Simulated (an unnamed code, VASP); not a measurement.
## One calculation of CrGe3, two programs

INCAR

```
ALGO     = Normal         # electronic algorithm
EDIFF    = 1E-6           # SCF threshold, eV
ENCUT    = 520            # plane-wave cutoff, eV
GGA      = PE             # functional
ISIF     = 2              # what is computed and relaxed
ISMEAR   = 0              # smearing method
ISPIN    = 2              # spin polarisation
LASPH    = True           # aspherical terms in the spheres
LCHARG   = False          # write CHGCAR
LMAXMIX  = 4              # l up to which the mixer works
LORBIT   = 11             # projections on sites
LREAL    = False          # projectors in reciprocal space
LWAVE    = False          # write WAVECAR
MAGMOM   = 3 0 0 0        # initial moments
NBANDS   = 39             # bands
NELM     = 150            # most SCF steps
PREC     = Accurate       # precision mode
SIGMA    = 0.1            # smearing width, eV
```

Contents of KPOINTS:

```
k-points
0
Gamma
  6 6 4
```

The input POSCAR:

```
CrGe3
1.0
    4.3389496400      0.0000000000      0.0000000000
   -2.1694748200      3.7576406200      0.0000000000
    0.0000000000      0.0000000000      4.7690384000
Cr Ge
1 3
Direct
    0.0000000000      0.0000000000      0.5000000000
    0.5000000000      0.0000000000      0.5000000000
    0.0000000000      0.5000000000      0.5000000000
    0.5000000000      0.5000000000      0.5000000000
```

Input for the unnamed code:

```yaml
crystal:
  lattice:
    - [4.33894964, 0.0, 0.0]
    - [-2.16947482, 3.75764062, 0.0]
    - [0.0, 0.0, 4.7690384]
  atoms:
    - { symbol: Cr, position: [0.0, 0.0, 0.5], spin: 3.0 }
    - { symbol: Ge, position: [0.5, 0.0, 0.5] }
    - { symbol: Ge, position: [0.0, 0.5, 0.5] }
    - { symbol: Ge, position: [0.5, 0.5, 0.5] }
basis:
  ecutwfc: 420
kpoints:
  mp_grid: { grid: [6, 6, 4] }
hamiltonian:
  xc: pbe
scf:
  occupations: { method: gaussian, width: 0.1 }
  lower_state_search: "off"
output:
  forces: true
  stress: true
  eigenvalues: true
  populations: true
magnetization:
  spin_polarized: true
```

Alike in both runs: task single point; functional PBE; k mesh 6 × 6 × 4; occupations gaussian, width 0.1 eV; collinear spin.

|  | VASP | unnamed code |
| --- | --- | --- |
| version | VASP 6.6.1 | unnamed code |
| potentials or method | VASP PAW PBE potentials, release 64 (Cr_pv, Ge_d) | scalar-relativistic, plane waves, PAW |
| plane-wave cutoff (eV) | 520 | 420 |
| valence electrons in the cell | 54 | 56 |

```csv
,VASP,unnamed code,unnamed code less VASP
gap on the k mesh at the Fermi level (eV),none,none,-
net moment per atom (μB),0.34,0.34,+0.003
size of the moment on the site where the two differ most (μB),1.19,1.01,-0.181
```

Site moments also hang on the region over which each program counts them. A gap of «none» marks a metal or a gap that the smearing closes. The functional is the same, so the differences come from potentials, cutoffs and numerics. VASP's potentials hold 54 valence electrons a cell and the unnamed code's 56, so a difference there can come from the potentials and not from the codes.

Cost of the runs:

|  | unnamed code | VASP |
| --- | --- | --- |
| wall time | 20 s | not given |
| run on | 1 thread | 1 core |
| processor | Intel Xeon at 2.5 GHz (Skylake/Cascade Lake) | Intel Xeon 6975P-C (Granite Rapids) |
| launch command | `dft run input.yaml --threads 1 --pin off --max-ram 2560MiB --backend cpu --events-out ev --progress --plain --runs-dir out` | `mpirun -np 1 vasp_std > vasp.out` |

Each run was timed once on a host shared with other jobs, which can slow it. A time includes anything else that the run computed. The unnamed code was a development build.
